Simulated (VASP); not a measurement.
# La (P6_3/mmc) in VASP: further runs

La is run at these levels: PBE; tasks: single point.

Everything below comes from runs of VASP 6.6.1. Logs are shortened: lines on timing, memory, paths and dates and some standing lists are left out, and cuts for length are marked.

## 1. The cell of the first run

It takes space group P6_3/mmc (No. 194, hexagonal). The conventional cell has a = 3.772 Å, b = 3.772 Å, c = 6.134 Å, α = 90.00°, β = 90.00°, γ = 120.00°. La (site symmetry -6m2) has 12 La at 3.76 to 3.77 Å within 4.9 Å.

## 2. Single point, PBE

The input, INCAR:

```
ALGO     = Normal         # electronic algorithm
EDIFF    = 1E-6           # SCF threshold, eV
ENCUT    = 500            # plane-wave cutoff, eV
GGA      = PE             # functional
GGA_COMPAT= False        
ISIF     = 2              # what is computed and relaxed
ISMEAR   = -1             # smearing method
LASPH    = True           # aspherical terms in the spheres
LCHARG   = False          # write CHGCAR
LMAXMIX  = 6              # l up to which the mixer works
LREAL    = False          # projectors in reciprocal space
LWAVE    = False          # write WAVECAR
NBANDS   = 18             # bands
NELM     = 200            # most SCF steps
PREC     = Accurate       # precision mode
SIGMA    = 0.05           # smearing width, eV
```

The input, KPOINTS:

```
k-points
0
Gamma
  6 6 4
```

The input, POSCAR:

```
La
1.0
    3.7716586111      0.0000000000      0.0000000000
   -1.8858293055      3.2663521716      0.0000000000
    0.0000000000      0.0000000000      6.1344367162
La
2
Direct
    0.3333333333      0.6666666667      0.2500000000
    0.6666666667      0.3333333333      0.7500000000
```

Potentials or basis: VASP PAW PBE potentials, release 64 (La).

Launch:

```bash
$ cat potpaw_PBE.64/La/POTCAR > POTCAR
$ mpirun -np 1 vasp_std > vasp.out
```

OUTCAR:

```text
EDIFF = 1E-6
   ENCUT = 500
   GGA = PE
   ISIF = 2
   ISMEAR = -1
   LASPH = True
   LREAL = False
   NELM = 200
   PREC = Accurate

 ion  position               nearest neighbor table
   1  0.333  0.667  0.250-
   2  0.667  0.333  0.750-

  LATTYP: Found a hexagonal cell.
 ALAT       =     3.7716586111
 C/A-ratio  =     1.6264559836

  Lattice vectors:

 A1 = (   3.7716586111,   0.0000000000,   0.0000000000)
 A2 = (  -1.8858293055,   3.2663521716,   0.0000000000)
 A3 = (   0.0000000000,   0.0000000000,   6.1344367162)

Analysis of symmetry for initial positions (statically):
=====================================================================
 Subroutine PRICEL returns:
 Original cell was already a primitive cell.

 Routine SETGRP: Setting up the symmetry group for a
 hexagonal supercell.

 Subroutine GETGRP returns: Found 24 space group operations
 (whereof 12 operations were pure point group operations)
 out of a pool of 24 trial point group operations.

The static configuration has the point symmetry D_3d.
 The point group associated with its full space group is D_6h.

Analysis of symmetry for dynamics (positions and initial velocities):
=====================================================================
 Subroutine PRICEL returns:
 Original cell was already a primitive cell.

 Routine SETGRP: Setting up the symmetry group for a
 hexagonal supercell.

 Subroutine GETGRP returns: Found 24 space group operations
 (whereof 12 operations were pure point group operations)
 out of a pool of 24 trial point group operations.

The dynamic configuration has the point symmetry D_3d.
 The point group associated with its full space group is D_6h.

 Subroutine INISYM returns: Found 24 space group operations
 (whereof 12 operations are pure point group operations),
 and found     1 'primitive' translations

----------------------------------------------------------------------------------------

                                     Primitive cell

  volume of cell :      75.5736

  direct lattice vectors                    reciprocal lattice vectors
[... 74 lines left out ...]
   PREC   = accura    normal or accurate (medium, high low for compatibility)
   ISTART =      0    job   : 0-new  1-cont  2-samecut
   ICHARG =      2    charge: 1-file 2-atom 10-const
   ISPIN  =      1    spin polarized calculation?
   LNONCOLLINEAR =      F non collinear calculations
   LSORBIT =      F    spin-orbit coupling
   LASPH  =      T    aspherical Exc in radial PAW
   ENCUT  =  500.0 eV  36.75 Ry    6.06 a.u.   6.88  6.88 11.18*2*pi/ulx,y,z
   NELM   =    200;   NELMIN=  2; NELMDL= -5     # of ELM steps
   EDIFF  = 0.1E-05   stopping-criterion for ELM
   LREAL  =      F    real-space projection
   EDIFFG = 0.1E-04   stopping-criterion for IOM
   NSW    =      0    number of steps for IOM
   IBRION =     -1    ionic relax: 0-MD 1-quasi-New 2-CG
   NFREE  =      0    steps in history (QN), initial steepest desc. (CG)
   ISIF   =      2    stress and relaxation
   ISYM   =      2    0-nonsym 1-usesym 2-fastsym
   POTIM  = 0.5000    time-step for ionic-motion
   TEBEG  =    0.0;   TEEND  =   0.0 temperature during run
   PSTRESS=    0.0 pullay stress
   NELECT =      22.0000    total number of electrons
   NUPDOWN=      -1.0000    fix difference up-down
   EMIN   =  10.00;   EMAX   =-10.00  energy-range for DOS
   EFERMI =   0.00;   METHOD = LEGACY
   ISMEAR =    -1;   SIGMA  =   0.05  broadening in eV -4-tet -1-fermi 0-gaus
   EFERMI_NEDOS =   21; number of points for ismear=-14 and -15
   IALGO  =     38    algorithm
   IMIX   =      4    mixing-type and parameters
     AMIX     =   0.40;   BMIX     =  1.00
     AMIX_MAG =   1.60;   BMIX_MAG =  1.00
  volume/ion in A,a.u.               =      37.79       255.00
  Fermi-wavevector in a.u.,A,eV,Ry     =   1.084990  2.050334 16.016821  1.177203
  Thomas-Fermi vector in A             =   2.221093
   LORBIT       =      0    0 simple, 1 ext, 2 COOP (PROOUT), +10 PAW based schemes
   GGA     = PE    functional components
   LHFCALC =     F    Hartree Fock is set to
   AEXX    =    0.0000 exact exchange contribution
   IVDW    =     0    specifies the selected vdW correction
   LEPSILON=     F    determine dielectric tensor
   LRPA    =     F    only Hartree local field effects (RPA)
 non-spin polarized calculation
  energy-cutoff  :      500.00
  volume of cell :       75.57
 maximum number of plane-waves:      1932
 NGX is ok and might be reduce to    28

 number of electron      21.9999998 magnetization

 Free energy of the ion-electron system (eV)
  ---------------------------------------------------
  ext. energy  EPLUGINS =         0.00000000
  ---------------------------------------------------
  free energy    TOTEN  =        -9.72089389 eV

  energy without entropy =       -9.68433218  energy(sigma->0) =       -9.70261303

 E-fermi :   7.6565     XC(G=0):  -9.4917

 val. band max:        7.6523314308   @ k =   0.3333   0.1667   0.5000
 cond. band min:       7.7175161578   @ k =   0.1667   0.0000   0.5000
 fundamental gap:      0.0651847270
 Fermi energy:         7.6564735883

 k-point     1 :       0.0000    0.0000    0.0000
  band No.  band energies     occupation
      1     -25.1912      2.00000
      2     -25.0060      2.00000
      3      -9.5299      2.00000
      4      -8.3993      2.00000
      5      -8.3993      2.00000
      6      -8.2280      2.00000
[... 418 lines left out ...]
      5      -9.0182      2.00000
      6      -9.0182      2.00000
[... 10 lines left out ...]
     17       9.3705      0.00000
     18       9.3705      0.00000

------------------------ aborting loop because EDIFF is reached ----------------------------------------

  FORCE on cell =-STRESS in cart. coord.  units (eV):
  Direction    XX          YY          ZZ          XY          YZ          ZX
  --------------------------------------------------------------------------------------
  -------------------------------------------------------------------------------------
  Total        0.0287181      0.0287181      0.0380553      0.0000000      0.0000000      0.0000000
  in kB        0.6088298      0.6088298      0.8067806      0.0000000      0.0000000      0.0000000
  external PRESSURE =       0.6748134 kB  Pullay stress =       0.0000000 kB

 VOLUME and BASIS-vectors are now :
 -----------------------------------------------------------------------------
  energy-cutoff  :      500.00
  volume of cell :       75.57
      direct lattice vectors                 reciprocal lattice vectors
     3.771658611  0.000000000  0.000000000     0.265135343  0.153075962  0.000000000
    -1.885829305  3.266352172  0.000000000     0.000000000  0.306151923  0.000000000
     0.000000000  0.000000000  6.134436716     0.000000000  0.000000000  0.163014152

 POSITION                                       TOTAL-FORCE (eV/Angst)
 -----------------------------------------------------------------------------------
     -0.00000      2.17757      1.53361         0.000000      0.000000      0.000000
      1.88583      1.08878      4.60083        -0.000000     -0.000000      0.000000
 -----------------------------------------------------------------------------------
    total drift:                                0.000000     -0.000000      0.000000

  FREE ENERGIE OF THE ION-ELECTRON SYSTEM (eV)
  ---------------------------------------------------
  free  energy   TOTEN  =        -9.7208938893 eV

  energy  without entropy=       -9.6843321788  energy(sigma->0) =       -9.70261303
```

stdout:

```text
POSCAR found type information on POSCAR La
 POSCAR found :  1 types and       2 ions
 scaLAPACK will be used
 LDA part: xc-table for (Slater+PW92), standard interpolation
 POSCAR, INCAR and KPOINTS ok, starting setup
 FFT: planning ... GRIDC
 FFT: planning ... GRID_SOFT
 FFT: planning ... GRID
 WAVECAR not read
 entering main loop
```

Run time: 73 s. Hardware: 1 thread of Intel Xeon 8259CL, shared host; peak memory 0.2 GiB.

What came out:

```yaml
Free_energy: -9.7209 eV
Pressure: 0.1 GPa
Band_gap_on_the_k_mesh: zero (bands 11 and 12 overlap by 1.46 eV)
```

Levels at points of the mesh, in eV from the Fermi level:
```tsv
k point	band 7	band 8	band 9	band 10	band 11	band 12	band 13	band 14	band 15	band 16
(0.00, 0.00, 0.00)	-15.88	-15.86	-3.14	-1.69	1.12	1.36	1.36	1.56	1.63	1.70
(0.50, 0.00, 0.00)	-16.18	-16.05	-1.51	-1.12	-1.08	1.18	1.29	1.29	1.51	1.85
(0.00, 0.00, 0.50)	-15.97	-15.97	-1.85	-1.85	0.61	0.61	1.42	1.42	1.42	1.42
(0.50, 0.00, 0.50)	-16.20	-16.20	-1.60	-1.60	-0.34	-0.34	1.57	1.57	1.79	1.79
```

Caveat: spin-orbit coupling is left out, which moves the levels of the heavy elements.

## 3. Single point, PBE

This run uses another cell than the first one, of 38.35 Å³/atom.

The input, INCAR:

```
SYSTEM = La
PREC = Accurate
ENCUT = 500
EDIFF = 1E-6
ISMEAR = -1
SIGMA = 0.05
LREAL = .False.
LASPH = .True.
NELM = 200
ALGO = Normal
ISIF = 2
LWAVE = .False.
LCHARG = .False.
GGA = PE
NBANDS = 18
GGA_COMPAT = .False.
LMAXMIX = 6
```

The input, KPOINTS:

```
regular mesh
0
Gamma
  6 6 4
  0 0 0
```

The input, POSCAR:

```
La
1.0
    3.7904233906      0.0000000000      0.0000000000
   -1.8952116953      3.2826029474      0.0000000000
    0.0000000000      0.0000000000      6.1649568043
La
2
Direct
    0.3333333333      0.6666666667      0.2500000000
    0.6666666667      0.3333333333      0.7500000000
```

Potentials or basis: VASP PAW PBE potentials, release 64 (La).

Launch:

```bash
$ cat potpaw_PBE.64/La/POTCAR > POTCAR
$ mpirun -np 1 vasp_std > vasp.out
```

Run time: 81 s. Hardware: 1 thread of Intel Xeon 8259CL, shared host; peak memory 0.2 GiB.

Results (log left out):

| Item | Value |
| --- | --- |
| Free energy | -9.7202 eV |
| Pressure | -0.3 GPa |
| Band gap on the k mesh | zero (bands 11 and 12 overlap by 1.43 eV) |

Levels at points of the mesh, in eV from the Fermi level:
```
           k point  band 7  band 8  band 9  band 10  band 11  band 12  band 13  band 14  band 15  band 16
(0.00, 0.00, 0.00)  -15.94  -15.92   -3.16    -1.67     1.11     1.35     1.35     1.54     1.61     1.66
(0.50, 0.00, 0.00)  -16.22  -16.09   -1.48    -1.12    -1.06     1.13     1.26     1.28     1.49     1.82
(0.00, 0.00, 0.50)  -16.02  -16.02   -1.87    -1.87     0.60     0.60     1.41     1.41     1.41     1.41
(0.50, 0.00, 0.50)  -16.24  -16.24   -1.58    -1.58    -0.32    -0.32     1.54     1.54     1.75     1.75
```

Caveat: spin-orbit coupling is left out, which moves the levels of the heavy elements.

The gap in the log of VASP goes by the Fermi energy; the results here count the filled bands.